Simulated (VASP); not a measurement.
The system is SnTe.

```
Sn Te
1.0
     0.00000    3.18933    3.28501
     3.18933    0.00000    3.28501
     3.18933    3.18933    0.00000
Sn Te
1 1
Cartesian
  0.0000 0.0000 0.0000
  3.1893 3.1893 3.2850
```

This cell differs from its parent crystal: uniaxial z strain +3.0%.

Base run:

* Program: VASP 6.6.1
* Functional: PBE
* Potentials or basis: VASP PAW PBE potentials, release 64 (Sn_d, Te)
* Cutoff: 500 eV
* k mesh: 8 × 8 × 8
* Occupations: fermi-dirac, width 0.02 eV
* Spin: no spin polarisation

Its results: band gap on the k mesh 0.05 eV; pressure -0.5 GPa.

Problem. The run is repeated on the same cell with these changes: functional from PBE to r2SCAN; cutoff from 500 eV to 550 eV. What comes out?

Solution. Band gap on the k mesh 0.16 eV; pressure -1.2 GPa.

Caveats: semilocal functionals underestimate gaps, and a narrow one can read as zero; spin-orbit coupling is left out, which moves the levels of the heavy elements; the PAW data sets were made with another functional, which shifts forces and pressure a little (at least some runs).

A k mesh can miss the band edges.

Wall time of the runs with 2 atoms in the input: PBE single point, 2 min; r2SCAN single point, 3.2 min. They ran on one MPI rank of Intel Xeon (Emerald Rapids). Launch command: `mpirun -np 1 vasp_std > vasp.out`. This isn't a like-for-like benchmark. The hosts were shared with other jobs, which can slow a run.
